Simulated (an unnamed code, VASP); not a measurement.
## Two plane-wave programs on SnSe2

Contents of POSCAR:

```
SnSe2
1.0
    3.9310722974      0.0000000000      0.0000000000
   -1.9655361487      3.4044084736      0.0000000000
    0.0000000000      0.0000000000     30.0650267632
Sn Se
1 2
Direct
    0.0000000000      0.0000000000      0.2993511388
    0.3333333333      0.6666666667      0.3506577652
    0.6666666667      0.3333333333      0.2480445125
```

File INCAR.step1:

```
SYSTEM = SnSe2
ALGO     = Normal         ! electronic algorithm
DIPOL    = 0.5 0.5 0.299
EDIFF    = 1E-4           ! SCF threshold, eV
ENCUT    = 520            ! plane-wave cutoff, eV
GGA      = PE             ! functional
IDIPOL   = 3            
ISMEAR   = 0              ! smearing method
LASPH    = .True.         ! aspherical terms in the spheres
LCHARG   = .False.        ! write CHGCAR
LDIPOL   = .True.       
LREAL    = .False.        ! projectors in reciprocal space
LWAVE    = .True.         ! write WAVECAR
NBANDS   = 20             ! bands
NELM     = 60             ! most SCF steps
PREC     = Accurate       ! precision mode
SIGMA    = 0.01           ! smearing width, eV
```

The input INCAR.step2:

```
SYSTEM = SnSe2
ALGO     = Normal         ! electronic algorithm
DIPOL    = 0.5 0.5 0.299
EDIFF    = 1E-6           ! SCF threshold, eV
ENCUT    = 520            ! plane-wave cutoff, eV
IDIPOL   = 3            
ISIF     = 2              ! what is computed and relaxed
ISMEAR   = 0              ! smearing method
ISTART   = 1            
LASPH    = .True.         ! aspherical terms in the spheres
LCHARG   = .False.        ! write CHGCAR
LDIPOL   = .True.       
LMIXTAU  = .True.       
LREAL    = .False.        ! projectors in reciprocal space
LWAVE    = .False.        ! write WAVECAR
METAGGA  = R2SCAN         ! meta-GGA
NBANDS   = 20             ! bands
NELM     = 60             ! most SCF steps
PREC     = Accurate       ! precision mode
SIGMA    = 0.01           ! smearing width, eV
```

KPOINTS

```
k-points
0
Gamma
  12 12 1
  0 0 0
```

Input for the unnamed code:

```yaml
crystal:
  lattice:
    - [3.9310722974, 0.0, 0.0]
    - [-1.9655361487, 3.4044084736, 0.0]
    - [0.0, 0.0, 30.0650267632]
  atoms:
    - { symbol: Sn, position: [0.0, 0.0, 0.2993511388] }
    - { symbol: Se, position: [0.3333333333, 0.6666666667, 0.3506577652] }
    - { symbol: Se, position: [0.6666666667, 0.3333333333, 0.2480445125] }
  periodic: [true, true, false]
kpoints:
  mp_grid: { grid: [12, 12, 1] }
  band_path:
    path:
      - [0.0, 0.0, 0.0]
      - [0.5, 0.0, 0.0]
      - [0.3333333333, 0.3333333333, 0.0]
      - [0.0, 0.15625, 0.0]
      - [0.0, 0.5, 0.0]
    npoints: 1
hamiltonian:
  xc: r2scan
scf:
  occupations: { method: fixed }
  n_extra_bands: 4
output:
  forces: true
  stress: true
  eigenvalues: true
```

Change from the starting cell: hydrostatic strain +2.5%.

Alike in both runs: task single point; functional r2SCAN; k mesh 12 × 12 × 1; no spin polarisation.

```csv
,VASP,unnamed code
version,VASP 6.6.1,unnamed code
potentials or method,"VASP PAW PBE potentials, release 64 (Sn_d, Se)","plane waves, PAW"
plane-wave cutoff (eV),520,500
occupations,"gaussian, width 0.01 eV",fixed
valence electrons in the cell,26,46
```

```csv
,VASP,unnamed code,unnamed code less VASP
gap on the k mesh at the Fermi level (eV),1.21,1.21,-0.003
rms of the force components (eV/Å),0.005,0.000,-0.0050
```

VASP's potentials were made for PBE, not for r2SCAN. Atom by atom the forces differ by 0.005 eV/Å (rms over components). VASP's potentials hold 26 valence electrons a cell and the unnamed code's 46, so a difference there can come from the potentials and not from the codes.

Cost of the runs:

|  | unnamed code | VASP |
| --- | --- | --- |
| wall time | 8.4 s | not given |
| run on | 4 threads | 1 core |
| processor | Intel Xeon 6975P-C (Granite Rapids) | Intel Xeon 6975P-C (Granite Rapids) |
| launch command | `dft run input.yaml --threads 4 --pin off --max-ram 5529MiB --backend cpu --events-out ev --progress --plain --runs-dir out` | `mpirun -np 1 vasp_std > vasp.out` |

Each time is that of a single run on a host shared with other jobs, which can slow it. A time includes anything else that the run computed. The unnamed code was a development build.
